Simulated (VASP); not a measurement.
# FeRuC4N4 (P-43m) in VASP: single point with PBE

Aim: the single point of FeRuC4N4 with PBE.

Program: VASP 6.6.1. These are calculated values, not measurements. Logs are shortened: lines on timing, memory, paths and dates and some standing lists are left out, and cuts for length are marked.

## 1. The cell of the first run

Symmetry: P-43m, No. 215, cubic system. The conventional cell has a = 5.881 Å, b = 5.881 Å, c = 5.881 Å, α = 90.00°, β = 90.00°, γ = 90.00°. Fe (site symmetry -43m) has 4 C at 1.94 Å within 2.6 Å. Within 2.6 Å of Ru (site symmetry -43m) lie 4 N at 1.99 Å. Within 1.6 Å of C (site symmetry 3m) lie 1 N at 1.17 Å. Within 1.6 Å of N (site symmetry 3m) lie 1 C at 1.17 Å.

## 2. Single point, PBE, collinear spin, ferromagnetic start

INCAR reads:

```
ALGO = Normal
EDIFF = 1E-6
ENCUT = 700
GGA = PE
GGA_COMPAT = F
ISIF = 2
ISMEAR = 0
ISPIN = 2
LASPH = T
LCHARG = T
LELF = T
LMAXMIX = 4
LORBIT = 11
LREAL = F
LVHAR = T
LWAVE = F
MAGMOM = 4 1 0 0 0 0 0 0 0 0
NBANDS = 49
NELM = 200
PREC = Accurate
SIGMA = 0.1
```

KPOINTS reads:

```
k-points
0
Gamma
  4 4 4
```

POSCAR reads:

```
FeRuC4N4
1.0
    5.8808898400      0.0000000000      0.0000000000
    0.0000000000      5.8808898400      0.0000000000
    0.0000000000      0.0000000000      5.8808898400
Fe Ru C N
1 1 4 4
Direct
    0.0000000000      0.0000000000      0.0000000000
    0.5000000000      0.5000000000      0.5000000000
    0.1902611400      0.1902611400      0.1902611400
    0.1902611400      0.8097388600      0.8097388600
    0.8097388600      0.1902611400      0.8097388600
    0.8097388600      0.8097388600      0.1902611400
    0.3051246800      0.3051246800      0.3051246800
    0.3051246800      0.6948753200      0.6948753200
    0.6948753200      0.3051246800      0.6948753200
    0.6948753200      0.6948753200      0.3051246800
```

Potentials or basis: VASP PAW PBE potentials, release 64 (Fe_sv, Ru_sv, C, N).

Command:

```console
$ cat potpaw_PBE.64/Fe_sv/POTCAR potpaw_PBE.64/Ru_sv/POTCAR potpaw_PBE.64/C/POTCAR potpaw_PBE.64/N/POTCAR > POTCAR
$ mpirun -np 1 vasp_std > vasp.out
```

OUTCAR:

```text
EDIFF = 1E-6
   ENCUT = 700
   GGA = PE
   ISIF = 2
   ISMEAR = 0
   ISPIN = 2
   LASPH = T
   LORBIT = 11
   LREAL = F
   NELM = 200
   PREC = Accurate

 ion  position               nearest neighbor table
   1  0.000  0.000  0.000-   3 1.94   4 1.94   5 1.94   6 1.94
   2  0.500  0.500  0.500-   7 1.99   8 1.99   9 1.99  10 1.99
   3  0.190  0.190  0.190-   7 1.17   1 1.94
   4  0.190  0.810  0.810-   8 1.17   1 1.94
   5  0.810  0.190  0.810-   9 1.17   1 1.94
   6  0.810  0.810  0.190-  10 1.17   1 1.94
   7  0.305  0.305  0.305-   3 1.17   2 1.99
   8  0.305  0.695  0.695-   4 1.17   2 1.99
   9  0.695  0.305  0.695-   5 1.17   2 1.99
  10  0.695  0.695  0.305-   6 1.17   2 1.99

  LATTYP: Found a simple cubic cell.
 ALAT       =     5.8808898400

  Lattice vectors:

 A1 = (   5.8808898400,   0.0000000000,   0.0000000000)
 A2 = (   0.0000000000,   5.8808898400,   0.0000000000)
 A3 = (   0.0000000000,   0.0000000000,   5.8808898400)

Analysis of symmetry for initial positions (statically):
=====================================================================
 Subroutine PRICEL returns:
 Original cell was already a primitive cell.

 Routine SETGRP: Setting up the symmetry group for a
 simple cubic supercell.

 Subroutine GETGRP returns: Found 24 space group operations
 (whereof 24 operations were pure point group operations)
 out of a pool of 48 trial point group operations.

The static configuration has the point symmetry T_d .

Analysis of symmetry for dynamics (positions and initial velocities):
=====================================================================
 Subroutine PRICEL returns:
 Original cell was already a primitive cell.

 Routine SETGRP: Setting up the symmetry group for a
 simple cubic supercell.

 Subroutine GETGRP returns: Found 24 space group operations
 (whereof 24 operations were pure point group operations)
 out of a pool of 48 trial point group operations.

The dynamic configuration has the point symmetry T_d .

Analysis of structural, dynamic, and magnetic symmetry:
=====================================================================
 Subroutine PRICEL returns:
 Original cell was already a primitive cell.

 Routine SETGRP: Setting up the symmetry group for a
 simple cubic supercell.

 Subroutine GETGRP returns: Found 24 space group operations
 (whereof 24 operations were pure point group operations)
 out of a pool of 48 trial point group operations.

The overall configuration has the point symmetry T_d .

 Subroutine INISYM returns: Found 24 space group operations
 (whereof 24 operations are pure point group operations),
 and found     1 'primitive' translations

----------------------------------------------------------------------------------------

                                     Primitive cell

  volume of cell :     203.3898

  direct lattice vectors                    reciprocal lattice vectors
     5.880889840  0.000000000  0.000000000     0.170042294  0.000000000  0.000000000
     0.000000000  5.880889840  0.000000000     0.000000000  0.170042294  0.000000000
     0.000000000  0.000000000  5.880889840     0.000000000  0.000000000  0.170042294

  length of vectors
     5.880889840  5.880889840  5.880889840     0.170042294  0.170042294  0.170042294

  position of ions in fractional coordinates (direct lattice)
     0.000000000  0.000000000  0.000000000
     0.500000000  0.500000000  0.500000000
     0.190261140  0.190261140  0.190261140
     0.190261140  0.809738860  0.809738860
     0.809738860  0.190261140  0.809738860
     0.809738860  0.809738860  0.190261140
     0.305124680  0.305124680  0.305124680
     0.305124680  0.694875320  0.694875320
     0.694875320  0.305124680  0.694875320
     0.694875320  0.694875320  0.305124680

  ion indices of the primitive-cell ions
   primitive index   ion index
                 1           1
                 2           2
                 3           3
                 4           4
                 5           5
                 6           6
                 7           7
                 8           8
[... 49 lines left out ...]
 SYSTEM =  unknown system
   PREC   = accura    normal or accurate (medium, high low for compatibility)
   ISTART =      0    job   : 0-new  1-cont  2-samecut
   ICHARG =      2    charge: 1-file 2-atom 10-const
   ISPIN  =      2    spin polarized calculation?
   LNONCOLLINEAR =      F non collinear calculations
   LSORBIT =      F    spin-orbit coupling
   LASPH  =      T    aspherical Exc in radial PAW
   ENCUT  =  700.0 eV  51.45 Ry    7.17 a.u.  12.69 12.69 12.69*2*pi/ulx,y,z
   NELM   =    200;   NELMIN=  2; NELMDL= -5     # of ELM steps
   EDIFF  = 0.1E-05   stopping-criterion for ELM
   LREAL  =      F    real-space projection
   EDIFFG = 0.1E-04   stopping-criterion for IOM
   NSW    =      0    number of steps for IOM
   IBRION =     -1    ionic relax: 0-MD 1-quasi-New 2-CG
   NFREE  =      0    steps in history (QN), initial steepest desc. (CG)
   ISIF   =      2    stress and relaxation
   ISYM   =      2    0-nonsym 1-usesym 2-fastsym
   POTIM  = 0.5000    time-step for ionic-motion
   TEBEG  =    0.0;   TEEND  =   0.0 temperature during run
   PSTRESS=    0.0 pullay stress
   NELECT =      68.0000    total number of electrons
   NUPDOWN=      -1.0000    fix difference up-down
   EMIN   =  10.00;   EMAX   =-10.00  energy-range for DOS
   EFERMI =   0.00;   METHOD = LEGACY
   ISMEAR =     0;   SIGMA  =   0.10  broadening in eV -4-tet -1-fermi 0-gaus
   EFERMI_NEDOS =   21; number of points for ismear=-14 and -15
   IALGO  =     38    algorithm
   IMIX   =      4    mixing-type and parameters
     AMIX     =   0.40;   BMIX     =  1.00
     AMIX_MAG =   1.60;   BMIX_MAG =  1.00
  volume/ion in A,a.u.               =      20.34       137.25
  Fermi-wavevector in a.u.,A,eV,Ry     =   1.136235  2.147172 17.565523  1.291030
  Thomas-Fermi vector in A             =   2.272940
   LORBIT       =     11    0 simple, 1 ext, 2 COOP (PROOUT), +10 PAW based schemes
   GGA     = PE    functional components
   LHFCALC =     F    Hartree Fock is set to
   AEXX    =    0.0000 exact exchange contribution
   IVDW    =     0    specifies the selected vdW correction
   LEPSILON=     F    determine dielectric tensor
   LRPA    =     F    only Hartree local field effects (RPA)
 spin polarized calculation
 Gauss-broadening in eV      SIGMA  =   0.10
  energy-cutoff  :      700.00
  volume of cell :      203.39
 maximum number of plane-waves:      8586
 NGX is ok and might be reduce to    54

 number of electron      67.9999997 magnetization       2.0001456

 Free energy of the ion-electron system (eV)
  ---------------------------------------------------
  ext. energy  EPLUGINS =         0.00000000
  ---------------------------------------------------
  free energy    TOTEN  =       -81.35806473 eV

  energy without entropy =      -81.34411429  energy(sigma->0) =      -81.35108951

 E-fermi :  -0.0327     XC(G=0):  -7.3902

 val. band max:       -0.0857494781   @ k =   0.5000   0.2500   0.2500
 cond. band min:       0.0689628452   @ k =   0.2500   0.0000   0.0000
 fundamental gap:      0.1547123233
 Fermi energy:        -0.0326816268

 spin component 1

 k-point     1 :       0.0000    0.0000    0.0000
  band No.  band energies     occupation
      1     -89.0522      1.00000
      2     -72.8538      1.00000
      3     -55.0668      1.00000
      4     -55.0668      1.00000
      5     -55.0668      1.00000
      6     -42.8297      1.00000
[... 479 lines left out ...]
     45       5.0544      0.00000
     46       5.0544      0.00000
 Fermi energy:        -0.0326816268

 spin component 2

 k-point     1 :       0.0000    0.0000    0.0000
  band No.  band energies     occupation
      1     -85.7372      1.00000
      2     -73.6077      1.00000
      3     -51.8294      1.00000
      4     -51.8294      1.00000
      5     -51.8294      1.00000
      6     -43.6248      1.00000
[... 479 lines left out ...]
     45       5.3334      0.00000
     46       5.3335      0.00000
 [bands above 46 left out]

------------------------ aborting loop because EDIFF is reached ----------------------------------------

  FORCE on cell =-STRESS in cart. coord.  units (eV):
  Direction    XX          YY          ZZ          XY          YZ          ZX
  --------------------------------------------------------------------------------------
  -------------------------------------------------------------------------------------
  Total        0.2892631      0.2892631      0.2892631      0.0000000      0.0000000     -0.0000000
  in kB        2.2786334      2.2786334      2.2786334      0.0000000      0.0000000     -0.0000000
  external PRESSURE =       2.2786334 kB  Pullay stress =       0.0000000 kB

 VOLUME and BASIS-vectors are now :
 -----------------------------------------------------------------------------
  energy-cutoff  :      700.00
  volume of cell :      203.39
      direct lattice vectors                 reciprocal lattice vectors
     5.880889840  0.000000000  0.000000000     0.170042294  0.000000000  0.000000000
     0.000000000  5.880889840  0.000000000     0.000000000  0.170042294  0.000000000
     0.000000000  0.000000000  5.880889840     0.000000000  0.000000000  0.170042294

 POSITION                                       TOTAL-FORCE (eV/Angst)
 -----------------------------------------------------------------------------------
      0.00000      0.00000      0.00000        -0.000000      0.000000     -0.000000
      2.94044      2.94044      2.94044        -0.000000     -0.000000     -0.000000
      1.11890      1.11890      1.11890        -1.081946     -1.081946     -1.081946
      1.11890      4.76199      4.76199        -1.081946      1.081946      1.081946
      4.76199      1.11890      4.76199         1.081946     -1.081946      1.081946
      4.76199      4.76199      1.11890         1.081946      1.081946     -1.081946
      1.79440      1.79440      1.79440         1.366463      1.366463      1.366463
      1.79440      4.08649      4.08649         1.366463     -1.366463     -1.366463
      4.08649      1.79440      4.08649        -1.366463      1.366463     -1.366463
      4.08649      4.08649      1.79440        -1.366463     -1.366463      1.366463
 -----------------------------------------------------------------------------------
    total drift:                               -0.000000     -0.000000     -0.000000

  FREE ENERGIE OF THE ION-ELECTRON SYSTEM (eV)
  ---------------------------------------------------
  free  energy   TOTEN  =       -81.3580647304 eV

  energy  without entropy=      -81.3441142911  energy(sigma->0) =      -81.35108951

 total charge

# of ion       s       p       d       tot
------------------------------------------
    1        2.177   6.068   5.393  13.639
    2        2.157   6.096   5.220  13.473
    3        0.962   1.624   0.000   2.586
    4        0.962   1.624   0.000   2.586
    5        0.962   1.624   0.000   2.586
    6        0.962   1.624   0.000   2.586
    7        1.291   2.586   0.000   3.877
    8        1.291   2.586   0.000   3.877
    9        1.291   2.586   0.000   3.877
   10        1.291   2.586   0.000   3.877
--------------------------------------------------
tot         13.347  29.004  10.614  52.965

 magnetization (x)

# of ion       s       p       d       tot
------------------------------------------
    1        0.012   0.036   2.712   2.760
    2       -0.004  -0.041  -0.858  -0.904
    3        0.002  -0.054   0.000  -0.052
    4        0.002  -0.054   0.000  -0.052
    5        0.002  -0.054   0.000  -0.052
    6        0.002  -0.054   0.000  -0.052
    7       -0.002   0.059   0.000   0.056
    8       -0.002   0.059   0.000   0.056
    9       -0.002   0.059   0.000   0.056
   10       -0.002   0.059   0.000   0.056
--------------------------------------------------
tot          0.006   0.014   1.854   1.874
```

Run time: 5.9 min. Hardware: 1 thread of Intel Xeon 6975P-C (Granite Rapids), shared host; peak memory 0.67 GiB.

Results:

```
Free energy                                           : -81.3581 eV
Pressure                                              : 0.2 GPa
Largest force                                         : 2.367 eV/Å
Band gap on the k mesh                                : zero (filled and empty bands overlap)
Net moment                                            : 2.00 μB per cell
Site moments                                          : Fe +2.76; Ru -0.90; C -0.05; N +0.06 μB
Valence electrons inside the program's atomic spheres : Fe 13.64; Ru 13.47; C 2.59; N 3.88
```

Forces in eV/Å, atoms in the order of the input:
```
Fe   0.000  0.000  0.000
Ru   0.000  0.000  0.000
C   -1.082 -1.082 -1.082
C   -1.082  1.082  1.082
C    1.082 -1.082  1.082
C    1.082  1.082 -1.082
N    1.366  1.366  1.366
N    1.366 -1.366 -1.366
N   -1.366  1.366 -1.366
N   -1.366 -1.366  1.366
```

Levels at points of the mesh, in eV from the Fermi level:
Spin up:
```csv
k point,band 31,band 32,band 33,band 34,band 35,band 36,band 37,band 38,band 39,band 40
"(0.00, 0.00, 0.00)",-1.17,-1.17,-1.17,-0.66,-0.66,0.70,0.70,0.70,4.57,4.57
"(0.50, 0.00, 0.00)",-1.73,-1.25,-1.25,-0.78,-0.32,0.92,1.07,1.07,4.13,4.13
"(0.50, 0.50, 0.00)",-1.62,-1.19,-1.19,-0.76,-0.35,0.91,1.06,1.06,4.19,4.19
"(0.50, 0.50, 0.50)",-1.10,-1.10,-1.10,-0.57,-0.57,0.83,0.83,0.83,4.62,4.62
```
Spin down:
```
           k point  band 29  band 30  band 31  band 32  band 33  band 34  band 35  band 36  band 37  band 38
(0.00, 0.00, 0.00)    -1.60    -1.60    -0.28    -0.28    -0.28     0.27     0.27     1.10     1.10     1.10
(0.50, 0.00, 0.00)    -1.40    -1.05    -0.70    -0.22    -0.22    -0.13     0.55     1.23     1.31     1.31
(0.50, 0.50, 0.00)    -1.33    -1.02    -0.71    -0.15    -0.07    -0.07     0.56     1.18     1.18     1.29
(0.50, 0.50, 0.50)    -1.54    -1.54    -0.09    -0.09    -0.09     0.29     0.29     1.09     1.09     1.09
```

Caveat: a cell with one magnetic atom can't hold antiferromagnetic order, which such compounds often take; forces of over 1 eV/Å act on the atoms, so gaps and moduli don't describe the material at rest. With open d or f shells a metallic result of PBE can be an artefact of self-interaction; +U or a hybrid may open a gap.

The gap in the log of VASP goes by the Fermi energy; the results here count the filled bands.